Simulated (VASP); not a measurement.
Set up this calculation in VASP 6.6.1, as the native input.

| Item | Value |
| --- | --- |
| Task | single point |
| Functional | PBEsol |
| Potentials or basis | VASP PAW PBE potentials, release 64 (Al, O) |
| Cutoff | 520 eV |
| k mesh | 1 × 1 × 1, shifted |
| Occupations | fermi-dirac, width 0.05 eV |
| Spin | no spin polarisation |
| Dipole correction | no |
| Further INCAR settings | LREAL = Auto; ALGO = Normal; EDIFF = 1e-06; NBANDS = 350; ISYM = 0 |

The structure of Al48O71 (a cell with a defect) lies in POSCAR:

```
Al48O71
1.0
    9.5478620000      0.0000000000      0.0000000000
   -4.7739310000      8.2686910000      0.0000000000
    0.0000000000      0.0000000000     13.0135760000
Al O
48 71
Direct
    0.3336740000      0.1670850000      0.1854700000
    0.3336710000      0.6670520000      0.1854000000
    0.8336200000      0.1673430000      0.1855300000
    0.8333870000      0.6667350000      0.1855570000
    0.1671580000      0.3335850000      0.0186470000
    0.1670020000      0.8335410000      0.0188300000
    0.6668900000      0.3336090000      0.0187860000
    0.6670930000      0.8335260000      0.0187550000
    0.1667910000      0.3337330000      0.3146820000
    0.1671820000      0.8340190000      0.3144740000
    0.6665310000      0.3331600000      0.3160280000
    0.6668720000      0.8341800000      0.3144920000
    0.1665730000      0.3333170000      0.5188230000
    0.1673770000      0.8336980000      0.5186920000
    0.6663470000      0.3425470000      0.5231930000
    0.6665420000      0.8337120000      0.5185810000
    0.0000440000      0.0007520000      0.3521090000
    0.0003690000      0.5004060000      0.3520800000
    0.5006680000      0.0011360000      0.3524530000
    0.5000250000      0.5004810000      0.3520060000
    0.0002790000      0.0002880000      0.1479220000
    0.0002520000      0.5003680000      0.1479990000
    0.5002970000      0.0004300000      0.1481030000
    0.5003400000      0.5001680000      0.1479700000
    0.0004130000      0.0006420000      0.6480490000
    0.0004240000      0.4998160000      0.6481540000
    0.5000530000      0.9998730000      0.6479120000
    0.5091330000      0.4996370000      0.6436310000
    0.0007160000      0.0004460000      0.8522630000
    0.0009070000      0.5001480000      0.8522430000
    0.5004500000      0.0000640000      0.8520580000
    0.4998940000      0.4998100000      0.8507450000
    0.3335940000      0.1667920000      0.6854190000
    0.3347270000      0.6649160000      0.6855390000
    0.8334320000      0.1667660000      0.6854290000
    0.8350850000      0.6680810000      0.6860380000
    0.3335280000      0.1668800000      0.4813200000
    0.3334950000      0.6666990000      0.4813120000
    0.8316020000      0.1680210000      0.4811970000
    0.8348270000      0.6684050000      0.4806950000
    0.3338020000      0.1669350000      0.9812700000
    0.3340630000      0.6669090000      0.9812090000
    0.8337740000      0.1669430000      0.9813420000
    0.8334660000      0.6666680000      0.9811880000
    0.1678460000      0.3339160000      0.8142930000
    0.1674710000      0.8333360000      0.8146400000
    0.6671980000      0.3332980000      0.8147490000
    0.6671190000      0.8336380000      0.8146640000
    0.1530740000      0.0004600000      0.2500370000
    0.1531940000      0.5004740000      0.2500880000
    0.6532380000      0.0006270000      0.2500340000
    0.6530620000      0.5001270000      0.2503160000
    0.3336370000      0.0139920000      0.0834180000
    0.3337920000      0.5141070000      0.0833550000
    0.8336340000      0.0140310000      0.0834040000
    0.8336050000      0.5140310000      0.0833520000
    0.0001230000      0.1532990000      0.2500640000
    0.0003650000      0.6534590000      0.2501090000
    0.5000500000      0.1533360000      0.2501650000
    0.5004350000      0.6534010000      0.2501330000
    0.3471360000      0.3474610000      0.2499660000
    0.3474270000      0.8474280000      0.2500870000
    0.8472860000      0.3477380000      0.2503210000
    0.8471860000      0.8473210000      0.2502340000
    0.1807210000      0.1669160000      0.0833210000
    0.1807570000      0.6669060000      0.0833350000
    0.6808220000      0.1670540000      0.0833800000
    0.6807530000      0.6668790000      0.0833910000
    0.1799880000      0.0132670000      0.5833690000
    0.1806470000      0.5137460000      0.5833610000
    0.6804590000      0.0139220000      0.5833840000
    0.1666500000      0.1807150000      0.4167320000
    0.1666210000      0.6807720000      0.4169680000
    0.6661230000      0.1817330000      0.4168680000
    0.6667910000      0.6801400000      0.4173530000
    0.0135830000      0.3337630000      0.4168340000
    0.0144070000      0.8342920000      0.4167300000
    0.5132970000      0.3343790000      0.4169290000
    0.5139220000      0.8335660000      0.4165910000
    0.0141490000      0.1807030000      0.9166460000
    0.0140430000      0.6804500000      0.9165140000
    0.5141790000      0.1804170000      0.9167780000
    0.5144510000      0.6805570000      0.9164180000
    0.0002910000      0.3471990000      0.7501460000
    0.0009920000      0.8476640000      0.7500060000
    0.5010960000      0.3465820000      0.7498130000
    0.5004790000      0.8468590000      0.7499070000
    0.4865580000      0.3198360000      0.0833660000
    0.4867050000      0.8199370000      0.0833460000
    0.9866550000      0.3199810000      0.0833940000
    0.9865060000      0.8197880000      0.0833670000
    0.4857730000      0.1663940000      0.5835640000
    0.4872650000      0.6662370000      0.5829800000
    0.9858420000      0.1669550000      0.5834250000
    0.9846870000      0.6657960000      0.5834650000
    0.3331120000      0.3190650000      0.5831850000
    0.3336880000      0.8191370000      0.5833210000
    0.8329500000      0.3205340000      0.5837460000
    0.8325120000      0.8179540000      0.5832660000
    0.3194840000      0.4865450000      0.4165630000
    0.3196830000      0.9864940000      0.4167530000
    0.8198390000      0.4879340000      0.4169110000
    0.8195040000      0.9867120000      0.4169470000
    0.3200620000      0.3333190000      0.9165630000
    0.3200170000      0.8334030000      0.9166740000
    0.8201130000      0.3337080000      0.9166080000
    0.8201640000      0.8336290000      0.9166320000
    0.3474340000      0.9999250000      0.7500100000
    0.3484620000      0.4994100000      0.7498590000
    0.8474860000      0.9998870000      0.7497710000
    0.8468450000      0.5000470000      0.7493780000
    0.1532070000      0.1529540000      0.7499780000
    0.1534200000      0.6527850000      0.7497930000
    0.6532660000      0.1527610000      0.7501690000
    0.6546400000      0.6531250000      0.7498220000
    0.1673530000      0.4865080000      0.9167050000
    0.1671680000      0.9863460000      0.9166990000
    0.6668620000      0.4863470000      0.9164220000
    0.6671990000      0.9864670000      0.9166510000
```

One way to write it, as run:

INCAR

```
SYSTEM = Al48O71
PREC     = Accurate       ! precision mode
ENCUT    = 520            ! plane-wave cutoff, eV
EDIFF    = 1E-6           ! SCF threshold, eV
ISMEAR   = -1             ! smearing method
SIGMA    = 0.05           ! smearing width, eV
LREAL    = Auto         
LASPH    = .TRUE.         ! aspherical terms in the spheres
NELM     = 80             ! most SCF steps
ALGO     = Normal         ! electronic algorithm
ISIF     = 2              ! what is computed and relaxed
LWAVE    = .FALSE.        ! write WAVECAR
LCHARG   = .TRUE.         ! write CHGCAR
GGA      = PS             ! functional
LELF     = .TRUE.         ! ELF
LVHAR    = .TRUE.       
NBANDS   = 350            ! bands
ISYM     = 0            
LUSENCCL = .FALSE.
```

KPOINTS

```
Automatic mesh
0
Gamma
  1 1 1
  0.25 0.25 0.25
```

Potentials or basis: VASP PAW PBE potentials, release 64 (Al, O).

Launch:

```bash
$ cat potpaw_PBE.64/Al/POTCAR potpaw_PBE.64/O/POTCAR > POTCAR
$ mpirun -np 1 vasp_std > vasp.out
```

Results of the run:

| Quantity | Value |
| --- | --- |
| Pressure | -0.1 GPa |
| Largest force | 0.031 eV/Å |
| Band gap on the k mesh | 4.38 eV |

Caveat: the PAW data sets were made with another functional, which shifts forces and pressure a little.

It took 8.5 min on 1 × NVIDIA H100 80GB with 1 thread of AMD EPYC 7R13 Processor (Zen 3), with other jobs on the host, peak memory 2.6 GiB.
